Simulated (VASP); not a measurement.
# TmF: single point with PBE

The system is TmF.

```xyz
2
Lattice="3.2510 0.0000 0.0000 -1.6255 2.8155 0.0000 0.0000 0.0000 3.8474" Properties=species:S:1:pos:R:3 pbc="T T T"
Tm    1.6255    0.9385    0.0000
F     0.0000    0.0000    1.9237
```

The cell was built from a structure type or drawn by symmetry, and may not be a known phase.

| Property | Result |
| --- | --- |
| Program | VASP 6.6.1 |
| Task | single point |
| Functional | PBE |
| Potentials or basis | VASP PAW PBE potentials, release 64 (Tm_3, F), 4f in core |
| Cutoff | 600 eV |
| k mesh | 18 × 18 × 14 |
| Occupations | gaussian, width 0.1 eV |
| Spin | no spin polarisation |
| Dipole correction | no |
| Mended | yes |
| Further INCAR settings | ALGO = Normal; EDIFF = 1e-06; NBANDS = 15 |

```json
{
  "Pressure": "-0.3 GPa",
  "Band gap on the k mesh": "zero (bands 8 and 9 overlap by 1.19 eV)"
}
```

Stress tensor (GPa, compression positive):
```
 0.06  0.00  0.00
 0.00  0.06  0.00
 0.00  0.00 -0.97
```

Levels at points of the mesh, in eV from the Fermi level:
| k point | band 5 | band 6 | band 7 | band 8 | band 9 | band 10 | band 11 | band 12 |
| --- | --- | --- | --- | --- | --- | --- | --- | --- |
| (0.00, 0.00, 0.00) | -7.81 | -7.26 | -7.26 | -4.27 | -0.75 | 1.93 | 1.93 | 4.53 |
| (0.50, 0.00, 0.00) | -8.73 | -8.11 | -7.39 | -1.84 | 1.41 | 1.79 | 2.86 | 3.51 |
| (0.00, 0.00, 0.50) | -9.00 | -7.26 | -7.26 | -2.24 | 1.63 | 1.63 | 1.76 | 3.98 |
| (0.50, 0.00, 0.50) | -8.34 | -8.16 | -7.61 | -1.40 | 0.27 | 3.89 | 3.89 | 4.94 |

It took 73 s on 1 thread of Intel(R) Xeon(R) 6975P-C (Granite Rapids) (shared host), peak memory 0.32 GiB.

Caveat: spin-orbit coupling is left out, which moves the levels of the heavy elements; the 4f electrons are frozen in the core, so they carry no moment and show no levels; the run has no spin polarisation. With open d or f shells a metallic result of PBE can be an artefact of self-interaction; +U or a hybrid may open a gap.
